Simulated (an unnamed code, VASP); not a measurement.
One calculation of PbF2, two programs

File INCAR:

```
ALGO = Normal ; EDIFF = 1E-6
ENCUT = 600 ; GGA = PE
GGA_COMPAT = F ; ISIF = 2
ISMEAR = 0 ; ISPIN = 2
LASPH = T ; LCHARG = F
LORBIT = 11 ; LREAL = F
LWAVE = F ; MAGMOM = 0 0 0
NBANDS = 25 ; NELM = 200
PREC = Accurate ; SIGMA = 0.1
```

KPOINTS

```
k-points
0
Gamma
  4 4 4
```

File POSCAR:

```
PbF2
1.0
    0.0000000000      2.9579484323      2.9579484323
    2.9579484323      0.0000000000      2.9579484323
    2.9579484323      2.9579484323      0.0000000000
Pb F
1 2
Direct
    0.0000000000      0.0000000000      0.0000000000
    0.7500000000      0.7500000000      0.7500000000
    0.2500000000      0.2500000000      0.2500000000
```

Input for the unnamed code:

```yaml
crystal:
  lattice:
    - [0.0, 2.9579484323, 2.9579484323]
    - [2.9579484323, 0.0, 2.9579484323]
    - [2.9579484323, 2.9579484323, 0.0]
  atoms:
    - { symbol: Pb, position: [0.0, 0.0, 0.0] }
    - { symbol: F, position: [0.75, 0.75, 0.75] }
    - { symbol: F, position: [0.25, 0.25, 0.25] }
basis:
  ecutwfc: 420
kpoints:
  mp_grid: { grid: [4, 4, 4] }
hamiltonian:
  xc: pbe
scf:
  occupations: { method: gaussian, width: 0.1 }
output:
  forces: true
  stress: true
  eigenvalues: true
magnetization:
  spin_polarized: true
  initial_magnetization: 5.0
```

Alike in both runs: task single point; functional PBE; k mesh 4 × 4 × 4; occupations gaussian, width 0.1 eV; collinear spin.

```csv
,VASP,unnamed code
version,VASP 6.6.1,unnamed code
potentials or method,"VASP PAW PBE potentials, release 64 (Pb_d, F)","scalar-relativistic, plane waves, PAW"
plane-wave cutoff (eV),600,420
valence electrons in the cell,28,28
```

```tsv
	VASP	unnamed code	unnamed code less VASP
gap on the k mesh at the Fermi level (eV)	4.42	4.42	+0.002
least direct gap on the mesh (eV)	4.56	4.56	+0.001
pressure (GPa)	2.9	3.2	+0.25
```

With one functional, cell and mesh, what is left measures potentials, basis and numerics. The unnamed code's warnings: seeded moment not kept.

The k mesh is coarse, so the values compare programs but aren't converged. Spin-orbit coupling is off throughout.

Cost of the runs:

- unnamed code: 5.2 s of wall time on 1 thread (processor not recorded), started by `dft run input.yaml --threads 1 --pin off --max-ram 1331MiB --backend cpu --events-out ev --progress --plain --runs-dir out`.

Each run was timed once on a shared host, so it is rough. A time includes anything else that the run computed. The unnamed code was a development build.
